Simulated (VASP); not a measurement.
# ZnS (P1) in VASP: single point with LDA

Aim: the single point of ZnS with LDA.

All numbers are computed with VASP 6.6.1; they aren't measurements. Logs are shortened: lines on timing, memory, paths and dates and some standing lists are left out, and cuts for length are marked.

## 1. The cell of the first run

The typed cell holds 8 atoms: a = 3.811 Å, b = 7.622 Å, c = 6.234 Å, α = 90.00°, β = 90.00°, γ = 120.00°.

## 2. Single point, LDA

The input, INCAR:

```
PREC = Accurate ; ENCUT = 400
EDIFF = 1E-6 ; ISMEAR = 0
SIGMA = 0.01 ; LREAL = False
LASPH = True ; NELM = 120
ALGO = Normal ; ISIF = 2
LWAVE = False ; LCHARG = False
NBANDS = 46 ; GGA_COMPAT = False
```

The input, KPOINTS:

```
Automatic mesh
0
Gamma
  2 2 1
```

The input, POSCAR:

```
ZnS
1.0
    3.8110000000      0.0000000000      0.0000000000
   -3.8110000000      6.6008456200      0.0000000000
    0.0000000000      0.0000000000      6.2340000000
Zn S
4 4
Direct
    0.3721859924      0.3353612745      0.0086618543
    0.6655908796      0.1629241255      0.5253630093
    0.3741640808      0.8382803232      0.0016130895
    0.6671064894      0.6552022648      0.5030611165
    0.3341696817      0.3285118491      0.3928413539
    0.7114762490      0.1691262096      0.8996281681
    0.3452475571      0.8250680767      0.3832961181
    0.7078291828      0.6618147509      0.8767648380
```

Potentials or basis: VASP PAW LDA potentials, release 64 (Zn, S).

Command:

```console
$ cat potpaw_LDA.64/Zn/POTCAR potpaw_LDA.64/S/POTCAR > POTCAR
$ mpirun -np 1 vasp_std > vasp.out
```

OUTCAR:

```text
PREC = Accurate
   ENCUT = 400
   EDIFF = 1E-6
   ISMEAR = 0
   LREAL = False
   LASPH = True
   NELM = 120
   ISIF = 2

 ion  position               nearest neighbor table
   1  0.372  0.335  0.009-   6 2.28   8 2.31   6 2.32   5 2.40
   2  0.666  0.163  0.525-   5 2.34   6 2.34   5 2.36   7 2.40
   3  0.374  0.838  0.002-   6 2.27   8 2.33   7 2.38   8 2.40
   4  0.667  0.655  0.503-   5 2.26   7 2.31   8 2.33   7 2.36
   5  0.334  0.329  0.393-   4 2.26   2 2.34   2 2.36   1 2.40
   6  0.711  0.169  0.900-   3 2.27   1 2.28   1 2.32   2 2.34
   7  0.345  0.825  0.383-   4 2.31   4 2.36   3 2.38   2 2.40
   8  0.708  0.662  0.877-   1 2.31   4 2.33   3 2.33   3 2.40

  LATTYP: Found a simple orthorhombic cell.
 ALAT       =     3.8110000000
 B/A-ratio  =     1.6357911309
 C/A-ratio  =     1.7320508056

  Lattice vectors:

 A1 = (  -3.8110000000,   0.0000000000,   0.0000000000)
 A2 = (   0.0000000000,   0.0000000000,   6.2340000000)
 A3 = (   0.0000000000,   6.6008456200,   0.0000000000)

Analysis of symmetry for initial positions (statically):
=====================================================================
 Subroutine PRICEL returns:
 Original cell was already a primitive cell.

 Routine SETGRP: Setting up the symmetry group for a
 simple orthorhombic supercell.

 Subroutine GETGRP returns: Found  1 space group operations
 (whereof  1 operations were pure point group operations)
 out of a pool of  8 trial point group operations.

The static configuration has the point symmetry C_1 .

Analysis of symmetry for dynamics (positions and initial velocities):
=====================================================================
 Subroutine PRICEL returns:
 Original cell was already a primitive cell.

 Routine SETGRP: Setting up the symmetry group for a
 simple orthorhombic supercell.

 Subroutine GETGRP returns: Found  1 space group operations
 (whereof  1 operations were pure point group operations)
 out of a pool of  8 trial point group operations.

The dynamic configuration has the point symmetry C_1 .

 Subroutine INISYM returns: Found  1 space group operations
 (whereof  1 operations are pure point group operations),
 and found     1 'primitive' translations

----------------------------------------------------------------------------------------
[... 80 lines left out ...]
   LSORBIT =      F    spin-orbit coupling
   LASPH  =      T    aspherical Exc in radial PAW
   ENCUT  =  400.0 eV  29.40 Ry    5.42 a.u.   6.21 12.43 10.17*2*pi/ulx,y,z
   NELM   =    120;   NELMIN=  2; NELMDL= -5     # of ELM steps
   EDIFF  = 0.1E-05   stopping-criterion for ELM
   LREAL  =      F    real-space projection
[... 7 lines left out ...]
   TEBEG  =    0.0;   TEEND  =   0.0 temperature during run
   PSTRESS=    0.0 pullay stress
   NELECT =      72.0000    total number of electrons
   NUPDOWN=      -1.0000    fix difference up-down
   EMIN   =  10.00;   EMAX   =-10.00  energy-range for DOS
   EFERMI =   0.00;   METHOD = LEGACY
   ISMEAR =     0;   SIGMA  =   0.01  broadening in eV -4-tet -1-fermi 0-gaus
   EFERMI_NEDOS =   21; number of points for ismear=-14 and -15
   IALGO  =     38    algorithm
   IMIX   =      4    mixing-type and parameters
     AMIX     =   0.40;   BMIX     =  1.00
     AMIX_MAG =   1.60;   BMIX_MAG =  1.00
  volume/ion in A,a.u.               =      19.60       132.29
  Fermi-wavevector in a.u.,A,eV,Ry     =   1.262943  2.386617 21.701647  1.595026
  Thomas-Fermi vector in A             =   2.396326
   LORBIT       =      0    0 simple, 1 ext, 2 COOP (PROOUT), +10 PAW based schemes
   GGA     = CA    functional components
   LHFCALC =     F    Hartree Fock is set to
   AEXX    =    0.0000 exact exchange contribution
   IVDW    =     0    specifies the selected vdW correction
   LEPSILON=     F    determine dielectric tensor
   LRPA    =     F    only Hartree local field effects (RPA)
 non-spin polarized calculation
 Gauss-broadening in eV      SIGMA  =   0.01
  energy-cutoff  :      400.00
  volume of cell :      156.82
 maximum number of plane-waves:      2866
 NGX is ok and might be reduce to    28

 number of electron      71.9999991 magnetization

 Free energy of the ion-electron system (eV)
  ---------------------------------------------------
  ext. energy  EPLUGINS =         0.00000000
  ---------------------------------------------------
  free energy    TOTEN  =       -32.13073552 eV

  energy without entropy =      -32.13073552  energy(sigma->0) =      -32.13073552

 E-fermi :   2.1272     XC(G=0): -10.0551

 val. band max:        2.0761590814   @ k =   0.0000   0.0000   0.0000
 cond. band min:       3.9899838789   @ k =   0.0000   0.0000   0.0000
 fundamental gap:      1.9138247976
 Fermi energy:         2.1272173317

 k-point     1 :       0.0000    0.0000    0.0000
  band No.  band energies     occupation
      1     -11.1668      2.00000
      2     -10.2440      2.00000
      3     -10.1261      2.00000
      4      -9.7621      2.00000
      5      -4.6414      2.00000
      6      -4.6127      2.00000
[... 185 lines left out ...]
     45       9.2027      0.00000
     46       9.2742      0.00000

------------------------ aborting loop because EDIFF is reached ----------------------------------------

  FORCE on cell =-STRESS in cart. coord.  units (eV):
  Direction    XX          YY          ZZ          XY          YZ          ZX
  --------------------------------------------------------------------------------------
  -------------------------------------------------------------------------------------
  Total        1.0651920     -1.9611383    -10.1524335      0.4193621     -0.1432763      0.3651533
  in kB       10.8826126    -20.0361137   -103.7230820      4.2844435     -1.4637931      3.7306151
  external PRESSURE =     -37.6255277 kB  Pullay stress =       0.0000000 kB

 VOLUME and BASIS-vectors are now :
 -----------------------------------------------------------------------------
  energy-cutoff  :      400.00
  volume of cell :      156.82
      direct lattice vectors                 reciprocal lattice vectors
     3.811000000  0.000000000  0.000000000     0.262398321  0.151495741  0.000000000
    -3.811000000  6.600845620  0.000000000     0.000000000  0.151495741  0.000000000
     0.000000000  0.000000000  6.234000000     0.000000000  0.000000000  0.160410651

 POSITION                                       TOTAL-FORCE (eV/Angst)
 -----------------------------------------------------------------------------------
      0.14034      2.21367      0.05400         0.113413      0.198065      0.319677
      1.91566      1.07544      3.27511         0.100690     -0.265428     -0.283913
     -1.76875      5.53336      0.01006         0.150843     -0.378512      0.189233
      0.04537      4.32489      3.13608         0.196423      0.243797     -0.019089
      0.02156      2.16846      2.44897         0.137575     -0.295447     -0.223818
      2.06690      1.11638      5.60828        -0.289044     -0.165197     -0.317472
     -1.82860      5.44615      2.38947        -0.135229      0.477756      0.037130
      0.17536      4.36854      5.46575        -0.274672      0.184966      0.298252
 -----------------------------------------------------------------------------------
    total drift:                               -0.000734      0.000357      0.002927

  FREE ENERGIE OF THE ION-ELECTRON SYSTEM (eV)
  ---------------------------------------------------
  free  energy   TOTEN  =       -32.1307355221 eV

  energy  without entropy=      -32.1307355221  energy(sigma->0) =      -32.13073552
```

OSZICAR:

```text
N       E                     dE             d eps       ncg     rms          rms(c)
DAV:   1     0.519458472239E+03    0.51946E+03   -0.28392E+04   368   0.158E+03
DAV:   2     0.347946259240E+02   -0.48466E+03   -0.46568E+03   368   0.382E+02
DAV:   3    -0.310973353116E+02   -0.65892E+02   -0.64972E+02   412   0.138E+02
DAV:   4    -0.339608987771E+02   -0.28636E+01   -0.28517E+01   440   0.296E+01
DAV:   5    -0.340086742378E+02   -0.47775E-01   -0.47756E-01   448   0.382E+00    0.138E+01
DAV:   6    -0.321581616069E+02    0.18505E+01   -0.39284E+00   542   0.437E+01    0.106E+01
DAV:   7    -0.321868537368E+02   -0.28692E-01   -0.40371E+00   416   0.825E+00    0.458E+00
DAV:   8    -0.321322150707E+02    0.54639E-01   -0.24225E-01   462   0.515E+00    0.147E+00
DAV:   9    -0.321304100478E+02    0.18050E-02   -0.40690E-02   480   0.296E+00    0.419E-01
DAV:  10    -0.321306501470E+02   -0.24010E-03   -0.36243E-03   524   0.930E-01    0.272E-01
DAV:  11    -0.321307250669E+02   -0.74920E-04   -0.39449E-04   424   0.295E-01    0.119E-01
DAV:  12    -0.321307364964E+02   -0.11430E-04   -0.11261E-04   442   0.225E-01    0.427E-02
DAV:  13    -0.321307349916E+02    0.15049E-05   -0.41466E-05   468   0.788E-02    0.184E-02
DAV:  14    -0.321307355221E+02   -0.53048E-06   -0.67343E-06   416   0.442E-02
   1 F= -.32130736E+02 E0= -.32130736E+02  d E =-.672275E-14
```

stdout:

```text
POSCAR found type information on POSCAR ZnS
 POSCAR found :  2 types and       8 ions
 scaLAPACK will be used
 LDA part: xc-table for (Slater(with rela. corr.)+CA(PZ))
 , standard interpolation
 POSCAR, INCAR and KPOINTS ok, starting setup
 FFT: planning ... GRIDC
 FFT: planning ... GRID_SOFT
 FFT: planning ... GRID
 WAVECAR not read
 entering main loop
```

Run time: 35 s. Hardware: 1 thread of Intel Xeon 8259CL, shared host; peak memory 0.18 GiB.

What came out:

```yaml
Free_energy: -32.1307 eV
Pressure: -3.8 GPa
Largest_force: 0.498 eV/Å
Band_gap_on_the_k_mesh: 1.91 eV
```

Forces in eV/Å, atoms in the order of the input:
```
Zn   0.113  0.198  0.320
Zn   0.101 -0.265 -0.284
Zn   0.151 -0.379  0.189
Zn   0.196  0.244 -0.019
S    0.138 -0.295 -0.224
S   -0.289 -0.165 -0.317
S   -0.135  0.478  0.037
S   -0.275  0.185  0.298
```

Caveat: the k points lie up to 1.01 Å⁻¹ apart, too coarse for converged energies, forces and pressures. A hybrid or GW would open this gap; LDA tends to underestimate it.
